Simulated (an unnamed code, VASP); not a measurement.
MgB2 in VASP and in the unnamed code

Contents of INCAR:

```
PREC = Accurate
ENCUT = 840
EDIFF = 1E-7
ISMEAR = 0
SIGMA = 0.1
LREAL = F
LASPH = T
NELM = 120
ALGO = Normal
ISIF = 3
LWAVE = F
LCHARG = F
GGA = PE
IBRION = 2
NSW = 90
EDIFFG = -0.04
GGA_COMPAT = F
NELMIN = 4
```

Contents of KPOINTS:

```
Automatic mesh
0
Gamma
  6 6 4
```

File POSCAR:

```
MgB2
1.0
    3.4512973841      0.0000000000      0.0000000000
    0.0000000000      3.4512973841      0.0000000000
    0.0000000000      0.0000000000      4.9685399621
Mg B
2 4
Direct
    0.0000000000      0.0000000000      0.0000000000
    0.5000000000      0.5000000000      0.5000000000
    0.0000000000      0.5000000000      0.2030000000
    0.0000000000      0.5000000000      0.7030000000
    0.5000000000      0.0000000000      0.2970000000
    0.5000000000      0.0000000000      0.7970000000
```

Input for the unnamed code:

```yaml
crystal:
  lattice:
    - [3.4512973841, 0.0, 0.0]
    - [0.0, 3.4512973841, 0.0]
    - [0.0, 0.0, 4.9685399621]
  atoms:
    - { symbol: Mg, position: [0.0, 0.0, 0.0] }
    - { symbol: Mg, position: [0.5, 0.5, 0.5] }
    - { symbol: B, position: [0.0, 0.5, 0.203] }
    - { symbol: B, position: [0.0, 0.5, 0.703] }
    - { symbol: B, position: [0.5, 0.0, 0.297] }
    - { symbol: B, position: [0.5, 0.0, 0.797] }
basis:
  ecutwfc: 420
kpoints:
  mp_grid: { grid: [6, 6, 4] }
hamiltonian:
  xc: pbe
scf:
  occupations: { method: gaussian, width: 0.1 }
  lower_state_search: "off"
output:
  forces: true
  stress: true
  eigenvalues: true
relax:
  adjacent_minimum: "off"
  f_tol: 0.04
  max_steps: 70
  cell: { stress_tol: 0.4 }
```

Alike in both runs: task relaxation of cell and atoms; functional PBE; k mesh 6 × 6 × 4; occupations gaussian, width 0.1 eV; no spin polarisation.

```csv
,VASP,unnamed code
version,VASP 6.6.1,unnamed code
potentials or method,"VASP PAW PBE potentials, release 64 (Mg_sv, B)","scalar-relativistic, plane waves, PAW"
plane-wave cutoff (eV),840,420
valence electrons in the cell,32,32
```

|  | VASP | unnamed code | unnamed code less VASP |
| --- | --- | --- | --- |
| gap on the k mesh at the Fermi level, each at its own relaxed structure (eV) | none | none | - |
| relaxed volume (Å³/atom) | 11.71 | 10.64 | -1.072 |
| relaxed length of the cell vector where the two differ most in proportion (Å) | 3.121 | 7.980 | +4.8584 |

A gap of «none» marks a metal or a gap that the smearing closes. One of these differences is far larger than is usual between the two programs; its cause wasn't traced.

Noted on VASP's run: the volume moved by over 15 %.

Run times:

- unnamed code: 25 s of wall time on 1 thread of an Intel Xeon 6975P-C (Granite Rapids), started by `dft run input.yaml --threads 1 --pin off --max-ram 2560MiB --backend cpu --events-out ev --progress --plain --runs-dir out`.

Each run was timed once on a host shared with other jobs, which can slow it. The unnamed code's time covers its whole relaxation, of 20 steps. The unnamed code was a development build. These times show the scale of the cost.
